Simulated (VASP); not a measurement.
# Hf5H2 (P-3m1) in VASP: further runs, part 3 of 3

VASP 6.6.1. Earlier steps stand in the parts before.

## Step 4: Relaxation of cell and atoms, PBE

This run uses another cell than the first one, of 15.47 Å³/atom.

INCAR reads:

```
SYSTEM = Hf5H2
ALGO     = Normal         ! electronic algorithm
EDIFF    = 1E-6           ! SCF threshold, eV
EDIFFG   = -0.08          ! ionic threshold
ENCUT    = 600            ! plane-wave cutoff, eV
GGA      = PE             ! functional
IBRION   = 2              ! ionic algorithm
ISIF     = 3              ! what is computed and relaxed
ISMEAR   = 0              ! smearing method
LASPH    = .TRUE.         ! aspherical terms in the spheres
LCHARG   = .FALSE.        ! write CHGCAR
LREAL    = .FALSE.        ! projectors in reciprocal space
LWAVE    = .FALSE.        ! write WAVECAR
NELM     = 60             ! most SCF steps
NSW      = 36             ! ionic steps
PREC     = Accurate       ! precision mode
SIGMA    = 0.2            ! smearing width, eV
```

KPOINTS reads:

```
k-points
0
G
  6 6 2
  0 0 0
```

POSCAR reads:

```
Hf5H2
1.0
    3.1500000000      0.0000000000      0.0000000000
   -1.5750000000      2.7279800200      0.0000000000
    0.0000000000      0.0000000000     12.6000000000
Hf H
5 2
Direct
    0.6666666700      0.3333333300      0.4000000000
    0.3333333300      0.6666666700      0.6000000000
    0.0000000000      0.0000000000      0.0000000000
    0.6666666700      0.3333333300      0.8000000000
    0.3333333300      0.6666666700      0.2000000000
    0.6666666700      0.3333333300      0.5500000000
    0.3333333300      0.6666666700      0.4500000000
```

Potentials or basis: VASP PAW PBE potentials, release 64 (Hf_pv, H).

The run is started by

```
$ cat potpaw_PBE.64/Hf_pv/POTCAR potpaw_PBE.64/H/POTCAR > POTCAR
$ mpirun -np 1 vasp_std > vasp.out
```

OUTCAR:

```text
SYSTEM = Hf5H2
   EDIFF = 1E-6
   EDIFFG = -0.08
   ENCUT = 600
   GGA = PE
   IBRION = 2
   ISIF = 3
   ISMEAR = 0
   LASPH = .TRUE.
   LREAL = .FALSE.
   NELM = 60
   NSW = 36
   PREC = Accurate

 ion  position               nearest neighbor table
   1  0.667  0.333  0.400-   6 1.89   7 1.92   7 1.92   7 1.92   5 3.11   2 3.11   5 3.11   2 3.11
                             5 3.11   2 3.11
   2  0.333  0.667  0.600-   7 1.89   6 1.92   6 1.92   6 1.92   4 3.11   1 3.11   4 3.11   1 3.11
                             4 3.11   1 3.11
   3  0.000  0.000  0.000-   4 3.11   5 3.11   5 3.11   4 3.11   4 3.11   5 3.11
   4  0.667  0.333  0.800-   2 3.11   2 3.11   3 3.11   3 3.11   3 3.11   2 3.11
   5  0.333  0.667  0.200-   1 3.11   1 3.11   3 3.11   3 3.11   3 3.11   1 3.11
   6  0.667  0.333  0.550-   1 1.89   2 1.92   2 1.92   2 1.92
   7  0.333  0.667  0.450-   2 1.89   1 1.92   1 1.92   1 1.92

  LATTYP: Found a hexagonal cell.
 ALAT       =     3.1500000000
 C/A-ratio  =     4.0000000000

  Lattice vectors:

 A1 = (   3.1500000000,   0.0000000000,   0.0000000000)
 A2 = (  -1.5750000000,   2.7279800200,   0.0000000000)
 A3 = (   0.0000000000,   0.0000000000,  12.6000000000)

Analysis of symmetry for initial positions (statically):
=====================================================================
 Subroutine PRICEL returns:
 Original cell was already a primitive cell.

 Routine SETGRP: Setting up the symmetry group for a
 hexagonal supercell.

 Subroutine GETGRP returns: Found 12 space group operations
 (whereof 12 operations were pure point group operations)
 out of a pool of 24 trial point group operations.

The static configuration has the point symmetry D_3d.

Analysis of symmetry for dynamics (positions and initial velocities):
=====================================================================
 Subroutine PRICEL returns:
 Original cell was already a primitive cell.

[... 128 lines left out ...]
  Fermi-wavevector in a.u.,A,eV,Ry     =   1.282041  2.422706 22.362925  1.643629
  Thomas-Fermi vector in A             =   2.414376
   LORBIT       =      0    0 simple, 1 ext, 2 COOP (PROOUT), +10 PAW based schemes
   GGA     = PE    functional components
   LHFCALC =     F    Hartree Fock is set to
   AEXX    =    0.0000 exact exchange contribution
   IVDW    =     0    specifies the selected vdW correction
   LEPSILON=     F    determine dielectric tensor
   LRPA    =     F    only Hartree local field effects (RPA)
 conjugate gradient relaxation of ions
 non-spin polarized calculation
 Gauss-broadening in eV      SIGMA  =   0.20
  energy-cutoff  :      600.00
  volume of cell :      108.27
 maximum number of plane-waves:      3640
 NGX is ok and might be reduce to    28
   NGX = 13   NGY = 13   NGZ = 51

--------------------------------------- Ionic step        1  -------------------------------------------

 number of electron      52.0000001 magnetization

 Free energy of the ion-electron system (eV)
  ---------------------------------------------------
  ext. energy  EPLUGINS =         0.00000000
  ---------------------------------------------------
  free energy    TOTEN  =       -56.70570020 eV

  energy without entropy =      -56.57654662  energy(sigma->0) =      -56.64112341

------------------------ aborting loop because EDIFF is reached ----------------------------------------

  FORCE on cell =-STRESS in cart. coord.  units (eV):
  Direction    XX          YY          ZZ          XY          YZ          ZX
  --------------------------------------------------------------------------------------
  -------------------------------------------------------------------------------------
  Total        6.8798472      6.8798472     12.3982764      0.0000000      0.0000000      0.0000000
  in kB      101.8045272    101.8045270    183.4634731      0.0000000      0.0000000      0.0000000
  external PRESSURE =     129.0241758 kB  Pullay stress =       0.0000000 kB
[... 104 lines left out ...]
  FREE ENERGIE OF THE ION-ELECTRON SYSTEM (eV)
  ---------------------------------------------------
  free  energy   TOTEN  =       -57.3718856393 eV

  energy  without entropy=      -57.2236610630  energy(sigma->0) =      -57.29777335

[... ionic steps 4 to 8 ...]

--------------------------------------- Ionic step        9  -------------------------------------------

 number of electron      52.0000002 magnetization

------------------------ aborting loop because EDIFF is reached ----------------------------------------
[... 77 lines left out ...]
--------------------------------------- Ionic step       11  -------------------------------------------

 number of electron      52.0000002 magnetization

 Free energy of the ion-electron system (eV)
  ---------------------------------------------------
  ext. energy  EPLUGINS =         0.00000000
  ---------------------------------------------------
  free energy    TOTEN  =       -57.49266401 eV

  energy without entropy =      -57.34451400  energy(sigma->0) =      -57.41858900

 E-fermi :   4.7029     XC(G=0): -11.2506

 val. band max:        4.6892843821   @ k =   0.1667   0.0000   0.0000
 cond. band min:       4.7135388171   @ k =   0.3333   0.3333   0.5000
 fundamental gap:      0.0242544350
 Fermi energy:         4.7029400569

 k-point     1 :       0.0000    0.0000    0.0000
  band No.  band energies     occupation
      1     -26.2416      2.00000
      2     -26.1615      2.00000
      3     -25.9003      2.00000
      4     -25.7074      2.00000
      5     -25.7074      2.00000
      6     -25.7007      2.00000
[... 499 lines left out ...]
  FREE ENERGIE OF THE ION-ELECTRON SYSTEM (eV)
  ---------------------------------------------------
  free  energy   TOTEN  =       -57.4926640092 eV

  energy  without entropy=      -57.3445139956  energy(sigma->0) =      -57.41858900

 reached required accuracy - stopping structural energy minimisation
```

OSZICAR:

```text
N       E                     dE             d eps       ncg     rms          rms(c)
DAV:   1     0.236294499048E+03    0.23629E+03   -0.31447E+04   884   0.180E+03
DAV:   2    -0.452179194976E+02   -0.28151E+03   -0.27571E+03  1053   0.407E+02
DAV:   3    -0.591907660621E+02   -0.13973E+02   -0.13607E+02  1129   0.554E+01
[... 142 lines left out ...]
DAV:   5    -0.574927212209E+02    0.11817E-03   -0.37572E-04   973   0.110E-01    0.130E-01
DAV:   6    -0.574926752789E+02    0.45942E-04   -0.20321E-04  1116   0.637E-02    0.599E-02
DAV:   7    -0.574926667917E+02    0.84873E-05   -0.36904E-05  1072   0.322E-02    0.270E-02
DAV:   8    -0.574926641363E+02    0.26554E-05   -0.10084E-05  1037   0.176E-02    0.102E-02
DAV:   9    -0.574926640092E+02    0.12712E-06   -0.96414E-07   575   0.450E-03
  11 F= -.57492664E+02 E0= -.57418589E+02  d E =-.703565E-03
```

Run time: 12 min. Hardware: 1 thread of Intel Xeon Platinum 8124M at 3.00GHz (Skylake/Cascade Lake), shared host; peak memory 0.31 GiB.

Results:

- Free energy: -57.4927 eV
- Relaxed volume: 16.78 Å³/atom
- Relaxed cell: a = 3.195 Å, b = 3.195 Å, c = 13.292 Å, α = 90.00°, β = 90.00°, γ = 120.00°
- Space group after relaxing (to 0.1 Å): P-3m1 (No. 164)
- Energy gained by relaxing: 112.4 meV/atom
- Ionic steps: 11
- Pressure after relaxing: -0.2 GPa
- Largest force after relaxing: 0.027 eV/Å
- Band gap on the k mesh: zero (bands 26 and 27 overlap by 1.82 eV)

Forces on the atoms (eV/Å):
```
Hf   0.000  0.000  0.023
Hf   0.000  0.000 -0.023
Hf   0.000  0.000  0.000
Hf   0.000  0.000 -0.027
Hf   0.000  0.000  0.027
H    0.000  0.000 -0.001
H    0.000  0.000  0.001
```

The path:
| step | energy change (eV) | largest force (eV/Å) | pressure (GPa) | volume (Å³) |
| --- | --- | --- | --- | --- |
| 1 | 0.0000 | 2.7336 | 12.90 | 108.27 |
| 2 | -0.4030 | 0.2889 | -8.65 | 128.93 |
| 3 | -0.6662 | 0.6316 | -1.79 | 120.10 |
| 4 | -0.6664 | 0.6564 | -1.56 | 119.86 |
| 5 | -0.7304 | 0.3183 | -0.09 | 117.98 |
| 6 | -0.7482 | 0.3439 | 1.34 | 116.35 |
| 7 | -0.7742 | 0.2148 | -0.31 | 117.81 |
| 8 | -0.7753 | 0.1834 | -0.70 | 118.18 |
| 9 | -0.7856 | 0.1077 | 0.01 | 117.31 |
| 10 | -0.7863 | 0.0855 | 0.25 | 117.04 |
| 11 | -0.7870 | 0.0269 | -0.16 | 117.47 |

Final structure:
```cif
data_structure
_symmetry_space_group_name_H-M 'P 1'
_symmetry_Int_Tables_number 1
_cell_length_a 3.1945
_cell_length_b 3.1945
_cell_length_c 13.2915
_cell_angle_alpha 90.000
_cell_angle_beta 90.000
_cell_angle_gamma 120.000
_cell_volume 117.47
loop_
_atom_site_label
_atom_site_type_symbol
_atom_site_fract_x
_atom_site_fract_y
_atom_site_fract_z
_atom_site_occupancy
Hf1 Hf 0.66667 0.33333 0.38742 1
Hf2 Hf 0.33333 0.66667 0.61258 1
Hf3 Hf 0.00000 0.00000 0.00000 1
Hf4 Hf 0.66667 0.33333 0.80677 1
Hf5 Hf 0.33333 0.66667 0.19323 1
H1 H 0.66667 0.33333 0.54441 1
H2 H 0.33333 0.66667 0.45559 1
```

Caveat: the k points lie up to 0.38 Å⁻¹ apart in the final cell, too coarse for converged energies and pressures of a metal; spin-orbit coupling is left out, which moves the levels of the heavy elements.

## Step 5: Relaxation of cell and atoms, PBE

This run uses another cell than the first one, of 15.47 Å³/atom.

INCAR reads:

```
PREC = Accurate ; ENCUT = 600
EDIFF = 1E-6 ; ISMEAR = 0
SIGMA = 0.2 ; LREAL = False
LASPH = True ; NELM = 100
ALGO = Normal ; ISIF = 3
LWAVE = False ; LCHARG = False
GGA = PE ; IBRION = 2
NSW = 36 ; EDIFFG = -0.08
```

KPOINTS reads:

```
Automatic mesh
0
Gamma
  6 6 2
```

POSCAR reads:

```
Hf5H2
1.0
    3.1500000000      0.0000000000      0.0000000000
   -1.5750000000      2.7279800200      0.0000000000
    0.0000000000      0.0000000000     12.6000000000
Hf H
5 2
Direct
    0.0000000000      0.0000000000      0.0000000000
    0.6666666700      0.3333333300      0.8000000000
    0.3333333300      0.6666666700      0.2000000000
    0.6666666700      0.3333333300      0.4000000000
    0.3333333300      0.6666666700      0.6000000000
    0.0000000000      0.0000000000      0.1500000000
    0.0000000000      0.0000000000      0.8500000000
```

The run is started by

```
$ cat potpaw_PBE.64/Hf_pv/POTCAR potpaw_PBE.64/H/POTCAR > POTCAR
$ mpirun -np 1 vasp_std > vasp.out
```

It took 10 min on 1 thread of Intel Xeon Platinum 8124M at 3.00GHz (Skylake/Cascade Lake), shared host; peak memory 0.31 GiB.

Results (log left out):

```
Free energy                           : -57.6060 eV
Relaxed volume                        : 17.00 Å³/atom
Relaxed cell                          : a = 3.232 Å, b = 3.232 Å, c = 13.155 Å, α = 90.00°, β = 90.00°, γ = 120.00°
Space group after relaxing (to 0.1 Å) : P-3m1 (No. 164)
Energy gained by relaxing             : 79.3 meV/atom
Ionic steps                           : 10
Pressure after relaxing               : -0.1 GPa
Largest force after relaxing          : 0.050 eV/Å
Band gap on the k mesh                : zero (bands 26 and 27 overlap by 1.06 eV)
```

Forces in eV/Å, atoms in the order of the input:
```
Hf   0.000  0.000  0.000
Hf   0.000  0.000 -0.012
Hf   0.000  0.000  0.012
Hf   0.000  0.000  0.050
Hf   0.000  0.000 -0.050
H    0.000  0.000  0.019
H    0.000  0.000 -0.019
```

Stress tensor (GPa, compression positive):
```
-0.03  0.00  0.00
 0.00 -0.03  0.00
 0.00  0.00 -0.34
```

The path:
```
step  energy change (eV)  largest force (eV/Å)  pressure (GPa)  volume (Å³)
   1              0.0000                1.1648           13.44       108.27
   2             -0.2026                0.3694           -8.65       129.90
   3             -0.4854                0.6272           -0.69       119.88
   4             -0.4855                0.6331           -0.45       119.64
   5             -0.5193                0.4541           -0.17       119.22
   6             -0.5475                0.1737            0.52       118.45
   7             -0.5478                0.1988            0.59       118.36
   8             -0.5515                0.1133           -0.67       119.61
   9             -0.5518                0.1316           -0.40       119.34
  10             -0.5549                0.0496           -0.13       119.00
```

Final structure:
```xyz
7
Lattice="3.2319 0.0000 0.0000 -1.6160 2.7990 0.0000 0.0000 0.0000 13.1547" Properties=species:S:1:pos:R:3 pbc="T T T"
Hf   -1.6160    2.7989   13.1547
Hf    1.6160    0.9330   10.3879
Hf    0.0000    1.8660    2.7667
Hf    1.6160    0.9330    5.2636
Hf    0.0000    1.8660    7.8911
H     0.0000    0.0000    1.9852
H     1.6160    2.7989   11.1695
```

Levels at points of the mesh, in eV from the Fermi level:
```
           k point  band 22  band 23  band 24  band 25  band 26  band 27  band 28  band 29  band 30  band 31
(0.00, 0.00, 0.00)    -1.10     0.12     0.30     0.83     0.83     1.09     1.09     1.17     1.17     1.26
(0.50, 0.00, 0.00)    -2.14    -1.50    -0.95    -0.83     0.05     0.56     0.82     1.00     1.16     1.34
(0.00, 0.00, 0.50)    -0.92    -0.05     0.79     0.92     0.92     0.94     0.96     0.96     1.11     1.11
(0.50, 0.00, 0.50)    -2.26    -1.13    -0.91    -0.78    -0.33     0.49     0.85     0.90     1.10     1.43
```

Caveat: the k points lie up to 0.37 Å⁻¹ apart in the final cell, too coarse for converged energies and pressures of a metal; spin-orbit coupling is left out, which moves the levels of the heavy elements; the relaxation stopped at a loose force limit of 0.08 eV/Å, so its end isn't a converged minimum.

## Step 6: Overview

```tsv
task	cell	cutoff (eV)	gap on the mesh (eV)	pressure (GPa)	relaxed volume (Å³/atom)	largest force (eV/Å)
single point	a = 3.199, b = 3.199, c = 13.326 Å, angles 90.0, 90.0, 120.0°, 7 atoms, atomic positions A	520	none	-0.7	-	0.06
single point	a = 3.237, b = 3.237, c = 13.152 Å, angles 90.0, 90.0, 120.0°, 7 atoms, atomic positions B	520	none	-0.5	-	0.01
relaxation of cell and atoms	relaxed from a = 3.150, b = 3.150, c = 12.600 Å, angles 90.0, 90.0, 120.0°, 7 atoms, atomic positions C	600	none	-0.2	16.78	0.03
relaxation of cell and atoms	relaxed from a = 3.150, b = 3.150, c = 12.600 Å, angles 90.0, 90.0, 120.0°, 7 atoms, atomic positions D	600	none	-0.1	17.00	0.05
```

Alike in all rows: level PBE; potentials or basis VASP PAW PBE potentials, release 64 (Hf_pv, H); no spin polarisation; k mesh 6 × 6 × 2; smearing gaussian 0.2 eV.

Caveats: all runs use coarse meshes; spin-orbit coupling is left out, which moves the levels of the heavy elements; the relaxation stopped at a loose force limit of 0.08 eV/Å, so its end isn't a converged minimum (at least some runs).

Absolute energies hang on the potentials; compare differences alone.

The gap in the log of VASP goes by the Fermi energy; the results here count the filled bands.